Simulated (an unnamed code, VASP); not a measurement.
# TaH5 in VASP and in the unnamed code

INCAR

```
SYSTEM = TaH5
ALGO     = Normal         ! electronic algorithm
EDIFF    = 1E-6           ! SCF threshold, eV
EDIFFG   = -0.04          ! ionic threshold
ENCUT    = 600            ! plane-wave cutoff, eV
GGA      = PE             ! functional
IBRION   = 2              ! ionic algorithm
ISIF     = 3              ! what is computed and relaxed
ISMEAR   = 0              ! smearing method
LASPH    = .True.         ! aspherical terms in the spheres
LCHARG   = .False.        ! write CHGCAR
LREAL    = .False.        ! projectors in reciprocal space
LWAVE    = .False.        ! write WAVECAR
NELM     = 60             ! most SCF steps
NSW      = 90             ! ionic steps
PREC     = Accurate       ! precision mode
SIGMA    = 0.1            ! smearing width, eV
```

The input KPOINTS:

```
k-points
0
Gamma
  6 6 6
  0 0 0
```

POSCAR

```
TaH5
1.0
    4.1913431000      0.0000000000      0.0000000000
   -2.0956715500      3.6298096000      0.0000000000
    0.0000000000      0.0000000000      3.3179927700
Ta H
1 5
Direct
    0.0000000000      0.0000000000      0.0000000000
    0.5000000000      0.0000000000      0.5000000000
    0.5000000000      0.5000000000      0.5000000000
    0.0000000000      0.5000000000      0.5000000000
    0.3333333300      0.6666666700      0.0000000000
    0.6666666700      0.3333333300      0.0000000000
```

Input for the unnamed code:

```yaml
crystal:
  lattice:
    - [4.1913431, 0.0, 0.0]
    - [-2.09567155, 3.6298096, 0.0]
    - [0.0, 0.0, 3.31799277]
  atoms:
    - { symbol: Ta, position: [0.0, 0.0, 0.0] }
    - { symbol: H, position: [0.5, 0.0, 0.5] }
    - { symbol: H, position: [0.5, 0.5, 0.5] }
    - { symbol: H, position: [0.0, 0.5, 0.5] }
    - { symbol: H, position: [0.33333333, 0.66666667, 0.0] }
    - { symbol: H, position: [0.66666667, 0.33333333, 0.0] }
basis:
  ecutwfc: 420
kpoints:
  mp_grid: { grid: [6, 6, 6] }
hamiltonian:
  xc: pbe
scf:
  occupations: { method: gaussian, width: 0.1 }
  lower_state_search: "off"
output:
  forces: true
  stress: true
  eigenvalues: true
relax:
  adjacent_minimum: "off"
  f_tol: 0.04
  max_steps: 70
  cell: { stress_tol: 0.4 }
```

Change from the starting cell: species swapped into the KAu5 type (P6/mmm, No. 191).

Alike in both runs: task relaxation of cell and atoms; functional PBE; k mesh 6 × 6 × 6; occupations gaussian, width 0.1 eV; no spin polarisation.

|  | VASP | unnamed code |
| --- | --- | --- |
| version | VASP 6.6.1 | unnamed code |
| potentials or method | VASP PAW PBE potentials, release 64 (Ta_pv, H), cutoff 600 eV | scalar-relativistic, plane waves, PAW |
| valence electrons in the cell | 16 | 18 |

|  | VASP | unnamed code | unnamed code less VASP |
| --- | --- | --- | --- |
| gap on the k mesh at the Fermi level, each at its own relaxed structure (eV) | none | none | - |
| relaxed volume (Å³/atom) | 5.07 | 5.07 | +0.003 |
| relaxed cell length with the largest relative difference (Å) | 3.452 | 3.452 | +0.0007 |

A gap of «none» marks a metal or a gap that the smearing closes. VASP's potentials hold 16 valence electrons a cell and the unnamed code's 18, so a difference there can come from the potentials and not from the codes.

Spin-orbit coupling is off throughout. Noted on VASP's run: the volume moved by over 15 %.

How long it took:

|  | VASP | unnamed code |
| --- | --- | --- |
| wall time | not given | 4.8 s |
| run on | 1 core | 1 thread |
| processor | Intel Xeon Platinum 8259CL (Skylake/Cascade Lake) | Intel Xeon Platinum 8559C (Emerald Rapids) |
| launch command | `mpirun -np 1 vasp_std > vasp.out` | `dft run input.yaml --threads 1 --pin off --max-ram 2048MiB --backend cpu --events-out ev --progress --plain --runs-dir out` |

Each time is that of a single run on a host shared with other jobs, which can slow it. The unnamed code's time covers its whole relaxation, of 7 steps. The unnamed code was a development build. These times show the scale of the cost.
